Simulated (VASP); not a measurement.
# GaN (Cm) in VASP: a series of runs

The runs below take GaN through single point, with PBE.

Everything below comes from runs of VASP 6.6.1. Logs are shortened: lines on timing, memory, paths and dates and some standing lists are left out, and cuts for length are marked.

## Step 1: The cell of the first run

It takes space group Cm (No. 8, monoclinic). The conventional cell has a = 5.571 Å, b = 3.216 Å, c = 3.216 Å, α = 90.00°, β = 125.26°, γ = 90.00°. Ga (site symmetry m) has 3 N at 1.62 to 2.02 Å within 2.2 Å. N (site symmetry m) has 3 Ga at 1.62 to 2.02 Å within 2.2 Å.

## Step 2: Single point, PBE (atom 2 (N) moved by (-0.450, +0.000) A along [1 1 0] and z)

INCAR

```
PREC = Accurate
ENCUT = 520
EDIFF = 1E-6
ISMEAR = 0
SIGMA = 0.05
LREAL = False
LASPH = True
NELM = 60
ALGO = Normal
ISIF = 2
LWAVE = False
LCHARG = False
GGA = PE
NBANDS = 16
```

KPOINTS

```
regular mesh
0
Gamma
  10 10 10
```

POSCAR

```
GaN
1.0
    0.0000000000      2.2742384928      2.2742384928
    2.2742384928      0.0000000000      2.2742384928
    2.2742384928      2.2742384928      0.0000000000
Ga N
1 1
Direct
    0.0000000000      0.0000000000      0.0000000000
    0.7500000000      0.7500000000      0.6100858914
```

Potentials or basis: VASP PAW PBE potentials, release 64 (Ga_d, N).

On the command line:

```console
$ cat potpaw_PBE.64/Ga_d/POTCAR potpaw_PBE.64/N/POTCAR > POTCAR
$ mpirun -np 1 vasp_std > vasp.out
```

OUTCAR:

```text
PREC = Accurate
   ENCUT = 520
   EDIFF = 1E-6
   ISMEAR = 0
   LREAL = False
   LASPH = True
   NELM = 60
   ISIF = 2
   GGA = PE

 ion  position               nearest neighbor table
   1  0.000  0.000  0.000-   2 1.62   2 2.02   2 2.02
   2  0.750  0.750  0.610-   1 1.62   1 2.02   1 2.02

  LATTYP: Found a face centered cubic cell.
 ALAT       =     4.5484769856

  Lattice vectors:

 A1 = (   0.0000000000,   2.2742384928,   2.2742384928)
 A2 = (   2.2742384928,   0.0000000000,   2.2742384928)
 A3 = (   2.2742384928,   2.2742384928,   0.0000000000)

Analysis of symmetry for initial positions (statically):
=====================================================================
 Subroutine PRICEL returns:
 Original cell was already a primitive cell.

 Routine SETGRP: Setting up the symmetry group for a
 face centered cubic supercell.

 Subroutine GETGRP returns: Found  2 space group operations
 (whereof  2 operations were pure point group operations)
 out of a pool of 48 trial point group operations.

The static configuration has the point symmetry C_1h.

Analysis of symmetry for dynamics (positions and initial velocities):
=====================================================================
 Subroutine PRICEL returns:
 Original cell was already a primitive cell.

 Routine SETGRP: Setting up the symmetry group for a
 face centered cubic supercell.

 Subroutine GETGRP returns: Found  2 space group operations
 (whereof  2 operations were pure point group operations)
 out of a pool of 48 trial point group operations.

The dynamic configuration has the point symmetry C_1h.

 Subroutine INISYM returns: Found  2 space group operations
 (whereof  2 operations are pure point group operations),
 and found     1 'primitive' translations

----------------------------------------------------------------------------------------

                                     Primitive cell

  volume of cell :      23.5255

  direct lattice vectors                    reciprocal lattice vectors
     0.000000000  2.274238493  2.274238493    -0.219853811  0.219853811  0.219853811
     2.274238493  0.000000000  2.274238493     0.219853811 -0.219853811  0.219853811
     2.274238493  2.274238493  0.000000000     0.219853811  0.219853811 -0.219853811

  length of vectors
     3.216258921  3.216258921  3.216258921     0.380797971  0.380797971  0.380797971

[... 77 lines left out ...]
   LASPH  =      T    aspherical Exc in radial PAW
   ENCUT  =  520.0 eV  38.22 Ry    6.18 a.u.   5.98  5.98  5.98*2*pi/ulx,y,z
   NELM   =     60;   NELMIN=  2; NELMDL= -5     # of ELM steps
   EDIFF  = 0.1E-05   stopping-criterion for ELM
   LREAL  =      F    real-space projection
   EDIFFG = 0.1E-04   stopping-criterion for IOM
   NSW    =      0    number of steps for IOM
   IBRION =     -1    ionic relax: 0-MD 1-quasi-New 2-CG
   NFREE  =      0    steps in history (QN), initial steepest desc. (CG)
   ISIF   =      2    stress and relaxation
   ISYM   =      2    0-nonsym 1-usesym 2-fastsym
   POTIM  = 0.5000    time-step for ionic-motion
   TEBEG  =    0.0;   TEEND  =   0.0 temperature during run
   PSTRESS=    0.0 pullay stress
   NELECT =      18.0000    total number of electrons
   NUPDOWN=      -1.0000    fix difference up-down
   EMIN   =  10.00;   EMAX   =-10.00  energy-range for DOS
   EFERMI =   0.00;   METHOD = LEGACY
   ISMEAR =     0;   SIGMA  =   0.05  broadening in eV -4-tet -1-fermi 0-gaus
   EFERMI_NEDOS =   21; number of points for ismear=-14 and -15
   IALGO  =     38    algorithm
   IMIX   =      4    mixing-type and parameters
     AMIX     =   0.40;   BMIX     =  1.00
     AMIX_MAG =   1.60;   BMIX_MAG =  1.00
  volume/ion in A,a.u.               =      11.76        79.38
  Fermi-wavevector in a.u.,A,eV,Ry     =   1.497337  2.829557 30.504523  2.242019
  Thomas-Fermi vector in A             =   2.609238
   LORBIT       =      0    0 simple, 1 ext, 2 COOP (PROOUT), +10 PAW based schemes
   GGA     = PE    functional components
   LHFCALC =     F    Hartree Fock is set to
   AEXX    =    0.0000 exact exchange contribution
   IVDW    =     0    specifies the selected vdW correction
   LEPSILON=     F    determine dielectric tensor
   LRPA    =     F    only Hartree local field effects (RPA)
 non-spin polarized calculation
 Gauss-broadening in eV      SIGMA  =   0.05
  energy-cutoff  :      520.00
  volume of cell :       23.53
 maximum number of plane-waves:       644
   NGX = 11   NGY = 11   NGZ = 11

 number of electron      17.9999986 magnetization

 Free energy of the ion-electron system (eV)
  ---------------------------------------------------
  ext. energy  EPLUGINS =         0.00000000
  ---------------------------------------------------
  free energy    TOTEN  =       -10.82401006 eV

  energy without entropy =      -10.82401006  energy(sigma->0) =      -10.82401006

 E-fermi :   5.5251     XC(G=0): -11.5119

 val. band max:        5.2806515543   @ k =   0.0000   0.0000   0.0000
 cond. band min:       6.5711878915   @ k =   0.0000   0.0000   0.0000
 fundamental gap:      1.2905363373
 Fermi energy:         5.5251463112

 k-point     1 :       0.0000    0.0000    0.0000
  band No.  band energies     occupation
      1     -11.4659      2.00000
      2      -8.7405      2.00000
      3      -8.7327      2.00000
      4      -8.4970      2.00000
      5      -8.4816      2.00000
      6      -8.3665      2.00000
[... 433 lines left out ...]
      3      -8.6589      2.00000
      4      -8.5158      2.00000
      5      -8.4753      2.00000
      6      -8.1180      2.00000
[... 8 lines left out ...]
     15      22.5247      0.00000
     16      23.2816      0.00000

 [... further k-points ...]

------------------------ aborting loop because EDIFF is reached ----------------------------------------

  FORCE on cell =-STRESS in cart. coord.  units (eV):
  Direction    XX          YY          ZZ          XY          YZ          ZX
  --------------------------------------------------------------------------------------
  -------------------------------------------------------------------------------------
  Total        1.9773895      1.9773895      4.9839624      3.1101747     -3.5547763     -3.5547740
  in kB      134.6681170    134.6681170    339.4277384    211.8153108   -242.0944575   -242.0943013
  external PRESSURE =     202.9213242 kB  Pullay stress =       0.0000000 kB

 VOLUME and BASIS-vectors are now :
 -----------------------------------------------------------------------------
  energy-cutoff  :      520.00
  volume of cell :       23.53
      direct lattice vectors                 reciprocal lattice vectors
     0.000000000  2.274238493  2.274238493    -0.219853811  0.219853811  0.219853811
     2.274238493  0.000000000  2.274238493     0.219853811 -0.219853811  0.219853811
     2.274238493  2.274238493  0.000000000     0.219853811  0.219853811 -0.219853811

 POSITION                                       TOTAL-FORCE (eV/Angst)
 -----------------------------------------------------------------------------------
      0.00000      0.00000      0.00000        -4.751855     -4.751855      5.606736
      3.09316      3.09316      3.41136         4.751855      4.751855     -5.606736
 -----------------------------------------------------------------------------------
    total drift:                                0.000267      0.000267     -0.000273

  FREE ENERGIE OF THE ION-ELECTRON SYSTEM (eV)
  ---------------------------------------------------
  free  energy   TOTEN  =       -10.8240100598 eV

  energy  without entropy=      -10.8240100598  energy(sigma->0) =      -10.82401006
```

stdout:

```text
POSCAR found type information on POSCAR GaN
 POSCAR found :  2 types and       2 ions
 scaLAPACK will be used
 LDA part: xc-table for (Slater+PW92), standard interpolation
 POSCAR, INCAR and KPOINTS ok, starting setup
 FFT: planning ... GRIDC
 FFT: planning ... GRID_SOFT
 FFT: planning ... GRID
 WAVECAR not read
 entering main loop
```

Run time: 2 min. Hardware: 1 thread of Intel Xeon 8259CL, shared host; peak memory 0.22 GiB.

Results:

```
Free energy            : -10.8240 eV
Pressure               : 20.3 GPa
Largest force          : 8.752 eV/Å
Band gap on the k mesh : 1.29 eV
```

Forces on the atoms (eV/Å):
```
Ga  -4.752 -4.752  5.607
N    4.752  4.752 -5.607
```

Caveat: the cell differs from its parent crystal (atom 2 (N) moved by (-0.450, +0.000) A along [1 1 0] and z); the cell stands under pressure; forces of over 1 eV/Å act on the atoms, so gaps and moduli don't describe the material at rest.

## Step 3: Single point, PBE (atom 2 (N) moved by (-0.225, -0.450) A along [1 1 0] and z)

INCAR

```
SYSTEM = GaN
PREC = Accurate
ENCUT = 520
EDIFF = 1E-6
ISMEAR = 0
SIGMA = 0.05
LREAL = .FALSE.
LASPH = .TRUE.
NELM = 80
ALGO = Normal
ISIF = 2
LWAVE = .FALSE.
LCHARG = .TRUE.
GGA = PE
LELF = .TRUE.
LVHAR = .TRUE.
NBANDS = 16
```

KPOINTS

```
regular mesh
0
G
  10 10 10
  0 0 0
```

POSCAR, as its differences from that of step 2:

```diff
@@ -9,2 +9,2 @@
     0.0000000000      0.0000000000      0.0000000000
-    0.7500000000      0.7500000000      0.6100858914
+    0.6510657850      0.6510657850      0.7789771607
```

Potentials or basis: VASP PAW PBE potentials, release 64 (Ga_d, N).

On the command line:

```console
$ cat potpaw_PBE.64/Ga_d/POTCAR potpaw_PBE.64/N/POTCAR > POTCAR
$ mpirun -np 1 vasp_std > vasp.out
```

Wall time 96 s (1 thread of Intel Xeon 8259CL, shared host); peak memory 0.22 GiB.

It converged, with:

| Property | Result |
| --- | --- |
| Free energy | -11.2118 eV |
| Pressure | 14.2 GPa |
| Largest force | 3.436 eV/Å |
| Band gap on the k mesh | 1.27 eV (least direct gap 1.33 eV) |

Forces on the atoms (eV/Å):
```
Ga   0.336  0.336 -3.403
N   -0.336 -0.336  3.403
```

Stress tensor (GPa, compression positive):
```
 20.66 -19.27   1.29
-19.27  20.66   1.29
  1.29   1.29   1.20
```

Levels at points of the mesh, in eV from the valence-band top:
| k point | band 5 | band 6 | band 7 | band 8 | band 9 | band 10 | band 11 | band 12 | band 13 | band 14 |
| --- | --- | --- | --- | --- | --- | --- | --- | --- | --- | --- |
| (0.00, 0.00, 0.00) | -13.77 | -13.59 | -1.64 | -0.15 | -0.05 | 1.27 | 9.75 | 10.63 | 11.28 | 15.69 |
| (0.50, 0.00, 0.00) | -13.74 | -12.37 | -7.89 | -1.92 | -0.32 | 4.28 | 7.57 | 9.16 | 12.45 | 14.30 |
| (0.00, 0.00, 0.50) | -13.77 | -12.07 | -6.86 | -2.63 | -0.30 | 4.00 | 7.47 | 9.22 | 12.20 | 14.10 |
| (0.50, 0.50, 0.50) | -13.72 | -12.20 | -6.09 | -2.19 | -0.56 | 3.59 | 7.68 | 8.50 | 10.55 | 14.57 |
| (0.50, 0.50, 0.00) | -13.70 | -11.55 | -6.07 | -3.71 | -2.34 | 2.65 | 6.20 | 10.55 | 13.07 | 14.29 |
| (0.00, 0.50, 0.50) | -13.74 | -12.08 | -6.73 | -2.93 | -2.00 | 2.39 | 5.35 | 10.68 | 13.75 | 14.55 |

Caveat: the cell differs from its parent crystal (atom 2 (N) moved by (-0.225, -0.450) A along [1 1 0] and z); the cell stands under pressure; forces of over 1 eV/Å act on the atoms, so gaps and moduli don't describe the material at rest.
